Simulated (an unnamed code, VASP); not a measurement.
# One calculation of TiTeS4, two programs

Contents of INCAR:

```
SYSTEM = TiTeS4
PREC = Accurate ; ENCUT = 600
EDIFF = 1E-6 ; ISMEAR = 0
SIGMA = 0.1 ; LREAL = .FALSE.
LASPH = .TRUE. ; NELM = 150
ALGO = Normal ; ISIF = 3
LWAVE = .FALSE. ; LCHARG = .FALSE.
ISPIN = 2 ; MAGMOM = 0.89 -0.17 0 0 0 0
LORBIT = 11 ; LMAXMIX = 4
GGA = PE ; IBRION = 2
NSW = 90 ; EDIFFG = -0.04
```

KPOINTS

```
regular mesh
0
G
  4 4 4
  0 0 0
```

File POSCAR:

```
TiTeS4
1.0
    0.0000000000      3.9609155954      3.9609155954
    3.9609155954      0.0000000000      3.9609155954
    3.9609155954      3.9609155954      0.0000000000
Ti Te S
1 1 4
Direct
    0.7500000000      0.7500000000      0.7500000000
    0.0000000000      0.0000000000      0.0000000000
    0.3750000000      0.8750000000      0.3750000000
    0.3750000000      0.3750000000      0.8750000000
    0.3750000000      0.3750000000      0.3750000000
    0.8750000000      0.3750000000      0.3750000000
```

Input for the unnamed code:

```yaml
crystal:
  lattice:
    - [0.0, 3.9609155954, 3.9609155954]
    - [3.9609155954, 0.0, 3.9609155954]
    - [3.9609155954, 3.9609155954, 0.0]
  atoms:
    - { symbol: Ti, position: [0.75, 0.75, 0.75], spin: 0.89 }
    - { symbol: Te, position: [0.0, 0.0, 0.0], spin: -0.17 }
    - { symbol: S, position: [0.375, 0.875, 0.375] }
    - { symbol: S, position: [0.375, 0.375, 0.875] }
    - { symbol: S, position: [0.375, 0.375, 0.375] }
    - { symbol: S, position: [0.875, 0.375, 0.375] }
basis:
  ecutwfc: 420
kpoints:
  mp_grid: { grid: [4, 4, 4] }
hamiltonian:
  xc: pbe
scf:
  occupations: { method: gaussian, width: 0.1 }
  lower_state_search: "off"
output:
  forces: true
  stress: true
  eigenvalues: true
  populations: true
magnetization:
  spin_polarized: true
relax:
  adjacent_minimum: "off"
  f_tol: 0.04
  max_steps: 70
  cell: { stress_tol: 0.4 }
```

Alike in both runs: task relaxation of cell and atoms; functional PBE; k mesh 4 × 4 × 4; occupations gaussian, width 0.1 eV; collinear spin.

|  | VASP | unnamed code |
| --- | --- | --- |
| version | VASP 6.6.1 | unnamed code |
| potentials or method | VASP PAW PBE potentials, release 64 (Ti_sv, Te, S) | scalar-relativistic, plane waves, PAW |
| plane-wave cutoff (eV) | 600 | 420 |
| valence electrons in the cell | 42 | 52 |

```csv
,VASP,unnamed code,unnamed code less VASP
"gap on the k mesh at the Fermi level, each at its own relaxed structure (eV)",none,none,-
net moment per atom (μB),0.00,0.00,0.000
relaxed volume (Å³/atom),18.07,18.11,+0.040
relaxed length of the cell vector where the two differ most in proportion (Å),5.353,5.357,+0.0039
```

A gap of «none» marks a metal or a gap that the smearing closes. VASP's potentials hold 42 valence electrons a cell and the unnamed code's 52, so a difference there can come from the potentials and not from the codes. The unnamed code's warnings: seeded moment not kept.

Spin-orbit coupling is off throughout.

Run times:

- unnamed code: 55 s of wall time on 1 thread of an Arm Neoverse V1, started by `dft run input.yaml --threads 1 --pin off --max-ram 2560MiB --backend cpu --events-out ev --progress --plain --runs-dir out`.

Each time is that of a single run on a shared host, so it is rough. The unnamed code's time covers its whole relaxation, of 4 steps. The unnamed code was a development build.
